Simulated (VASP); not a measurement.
## BN: single point with PBE

The system is BN.

```
CELL_PARAMETERS angstrom
7.46503 0.00000 0.00000
-3.73252 6.46491 0.00000
0.00000 0.00000 6.49548
ATOMIC_POSITIONS crystal
B 0.11120 0.22214 0.25000
B 0.22214 0.11120 0.75000
B 0.11120 0.55547 0.25000
B 0.22214 0.44453 0.75000
B 0.11120 0.88880 0.25000
B 0.22214 0.77786 0.75000
B 0.44453 0.22214 0.25000
B 0.55547 0.11120 0.75000
B 0.44453 0.55547 0.25000
B 0.55547 0.44453 0.75000
B 0.44453 0.88880 0.25000
B 0.55547 0.77786 0.75000
B 0.77786 0.22214 0.25000
B 0.88880 0.11120 0.75000
B 0.77786 0.55547 0.25000
B 0.88880 0.44453 0.75000
B 0.77786 0.88880 0.25000
B 0.88880 0.77786 0.75000
N 0.11141 0.22193 0.75000
N 0.22193 0.11141 0.25000
N 0.11141 0.55526 0.75000
N 0.22193 0.44474 0.25000
N 0.11141 0.88859 0.75000
N 0.22193 0.77807 0.25000
N 0.44474 0.22193 0.75000
N 0.55526 0.11141 0.25000
N 0.44474 0.55526 0.75000
N 0.55526 0.44474 0.25000
N 0.44474 0.88859 0.75000
N 0.55526 0.77807 0.25000
N 0.77807 0.22193 0.75000
N 0.88859 0.11141 0.25000
N 0.77807 0.55526 0.75000
N 0.88859 0.44474 0.25000
N 0.77807 0.88859 0.75000
N 0.88859 0.77807 0.25000
```

* Program: VASP 6.6.1
* Task: single point
* Functional: PBE
* Potentials or basis: VASP PAW PBE potentials, release 64 (B, N)
* Cutoff: 600 eV
* k mesh: 1 × 1 × 1, shifted
* Occupations: gaussian, width 0.01 eV
* Spin: no spin polarisation
* Dipole correction: no
* Further INCAR settings: LREAL = Auto; ALGO = Normal; EDIFF = 1e-06; NBANDS = 96

```yaml
Pressure: 8.6 GPa
Largest_force: 0.216 eV/Å
Band_gap_on_the_k_mesh: 4.80 eV
```

Forces on the atoms (eV/Å):
```
B   -0.185  0.107  0.000
B    0.185 -0.107  0.000
B   -0.185  0.107  0.000
B    0.185 -0.107  0.000
B   -0.185  0.107  0.000
B    0.185 -0.107  0.000
B   -0.185  0.107  0.000
B    0.185 -0.107  0.000
B   -0.185  0.107  0.000
B    0.185 -0.107  0.000
B   -0.185  0.107  0.000
B    0.185 -0.107  0.000
B   -0.185  0.107  0.000
B    0.185 -0.107  0.000
B   -0.185  0.107  0.000
B    0.185 -0.107  0.000
B   -0.185  0.107  0.000
B    0.185 -0.107  0.000
N   -0.187  0.108  0.000
N    0.187 -0.108  0.000
N   -0.187  0.108  0.000
N    0.187 -0.108  0.000
N   -0.187  0.108  0.000
N    0.187 -0.108  0.000
N   -0.187  0.108  0.000
N    0.187 -0.108  0.000
N   -0.187  0.108  0.000
N    0.187 -0.108  0.000
N   -0.187  0.108  0.000
N    0.187 -0.108  0.000
N   -0.187  0.108  0.000
N    0.187 -0.108  0.000
N   -0.187  0.108  0.000
N    0.187 -0.108  0.000
N   -0.187  0.108  0.000
N    0.187 -0.108  0.000
```

Stress tensor (GPa, compression positive):
```
11.48 -0.57  0.00
-0.57 10.82  0.00
 0.00  0.00  3.55
```

Levels at points of the mesh, in eV from the valence-band top:
| k point | band 68 | band 69 | band 70 | band 71 | band 72 | band 73 | band 74 | band 75 | band 76 | band 77 |
| --- | --- | --- | --- | --- | --- | --- | --- | --- | --- | --- |
| (0.25, 0.25, 0.25) | -0.66 | -0.40 | -0.33 | -0.33 | 0.00 | 4.80 | 4.89 | 4.89 | 5.53 | 5.87 |

Wall time 2.8 min on 1 thread of Intel Xeon 8481C (shared host), peak memory 0.44 GiB.

Caveat: the stress differs along the axes, from 4 to 11 GPa; a shifted mesh leaves out Γ, where band edges can lie; this functional lacks dispersion, which binds layers or chains, so the pressure and a relaxed spacing across them are unreliable. A k mesh can miss the band edges.
